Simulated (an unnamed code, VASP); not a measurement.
# One calculation of BaTiO3, two programs

```xyz
5
Lattice="2.8401 1.6397 2.3314 -2.8401 1.6397 2.3314 0.0000 -3.2794 2.3314" Properties=species:S:1:pos:R:3 pbc="T T T"
Ba    0.0000    0.0000   -0.0305
Ti    0.0000    0.0000    3.6108
O     0.0000   -1.6082    4.5688
O    -1.3928    0.8041    4.5688
O     1.3928    0.8041    4.5688
```

Change from the starting cell: all Ba atoms moved +0.050 Å, as atom 1 towards its neighbour atom 2 (Ti) at 3.403 Å.

Alike in both runs: task single point; functional r2SCAN; k mesh 6 × 6 × 6; occupations gaussian, width 0.05 eV; no spin polarisation.

```csv
,VASP,unnamed code
version,VASP 6.6.1,unnamed code
potentials or method,"VASP PAW PBE potentials, release 64 (Ba_sv, Ti_sv, O_h)","scalar-relativistic, plane waves, PAW"
plane-wave cutoff (eV),1480,500
valence electrons in the cell,40,40
```

|  | VASP | unnamed code | unnamed code less VASP |
| --- | --- | --- | --- |
| gap on the k mesh at the Fermi level (eV) | 2.85 | 2.86 | +0.013 |
| least direct gap on the mesh (eV) | 3.30 | 3.28 | -0.023 |
| pressure (GPa) | 1.7 | 0.0 | -1.77 |
| traceless stress, the component that is largest in VASP (GPa) | -0.05 | 0.03 | +0.084 |
| rms of the force components (eV/Å) | 0.117 | 0.094 | -0.0225 |

VASP's potentials were made for PBE, not for r2SCAN. Atom by atom the forces differ by 0.051 eV/Å (rms over components).

Spin-orbit coupling is off throughout.

Run times:

|  | VASP | unnamed code |
| --- | --- | --- |
| wall time | not given | 5.8 s |
| run on | 1 core | 1 thread |
| processor | Intel Xeon Platinum 8488C (Sapphire Rapids) | Intel Xeon 6975P-C (Granite Rapids) |
| launch command | `mpirun -np 1 vasp_std > vasp.out` | `dft run input.yaml --threads 1 --pin off --max-ram 2560MiB --backend cpu --events-out ev --progress --plain --runs-dir out` |

Each time is that of a single run on a host shared with other jobs, which can slow it. A time includes anything else that the run computed. The unnamed code was a development build. These times show the scale of the cost.
